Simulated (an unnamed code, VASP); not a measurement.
ZrS2: VASP beside the unnamed code

File INCAR:

```
SYSTEM = ZrS2
  PREC = Accurate
  ENCUT = 400
  EDIFF = 1E-6
  ISMEAR = 0
  SIGMA = 0.02
  LREAL = .False.
  LASPH = .True.
  NELM = 120
  ALGO = Normal
  ISIF = 2
  LWAVE = .False.
  LCHARG = .False.
  LDIPOL = .True.
  IDIPOL = 3
  DIPOL = 0.5 0.5 0.500
  GGA = PE
  IVDW = 12
  NBANDS = 19
  GGA_COMPAT = .False.
  NELMDL = -8
```

KPOINTS

```
regular mesh
0
Gamma
  9 9 1
  0 0 0
```

File POSCAR:

```
ZrS2
1.0
    3.5420000000      0.0000000000      0.0000000000
   -1.7710000000      3.0674619802      0.0000000000
    0.0000000000      0.0000000000     32.0000000000
Zr S
1 2
Direct
    0.0000000000      0.0000000000      0.5000000000
    0.3333333333      0.6666666667      0.5471093750
    0.3333333333      0.6666666667      0.4528906250
```

Input for the unnamed code:

```yaml
crystal:
  lattice:
    - [3.542, 0.0, 0.0]
    - [-1.771, 3.0674619802, 0.0]
    - [0.0, 0.0, 32.0]
  atoms:
    - { symbol: Zr, position: [0.0, 0.0, 0.5] }
    - { symbol: S, position: [0.3333333333, 0.6666666667, 0.547109375] }
    - { symbol: S, position: [0.3333333333, 0.6666666667, 0.452890625] }
  periodic: [true, true, false]
basis:
  ecutwfc: 420
kpoints:
  mp_grid: { grid: [9, 9, 1] }
hamiltonian:
  xc: pbe
  pseudopotentials: { kind: paw, paw: { folder: soft_1 } }
  dispersion: d3bj
scf:
  occupations: { method: gaussian, width: 0.02 }
output:
  forces: true
  stress: true
  eigenvalues: true
```

Alike in both runs: task single point; functional PBE; dispersion D3(BJ); k mesh 9 × 9 × 1; occupations gaussian, width 0.02 eV; no spin polarisation.

|  | VASP | unnamed code |
| --- | --- | --- |
| version | VASP 6.6.1 | unnamed code |
| potentials or method | VASP PAW PBE potentials, release 64 (Zr_sv, S), cutoff 400 eV | scalar-relativistic, plane waves, PAW |
| valence electrons in the cell | 24 | 24 |

|  | VASP | unnamed code | unnamed code less VASP |
| --- | --- | --- | --- |
| gap on the k mesh at the Fermi level (eV) | 0.92 | 0.91 | -0.009 |
| least direct gap on the mesh (eV) | 1.12 | 1.11 | -0.014 |
| rms of the force components (eV/Å) | 0.516 | 0.515 | -0.0005 |

Atom by atom the forces differ by 0.001 eV/Å (rms over components).

Run times:

- unnamed code: 7.3 s of wall time on 1 thread of an AMD EPYC 7R43 (Zen 3), started by `dft run input.yaml --threads 1 --pin off --max-ram 3072MiB --backend cpu --events-out ev --progress --plain --runs-dir out`.

Each time is that of a single run on a host shared with other jobs, which can slow it. A run may also have computed things that aren't shown. The unnamed code was a development build. These times show the scale of the cost.
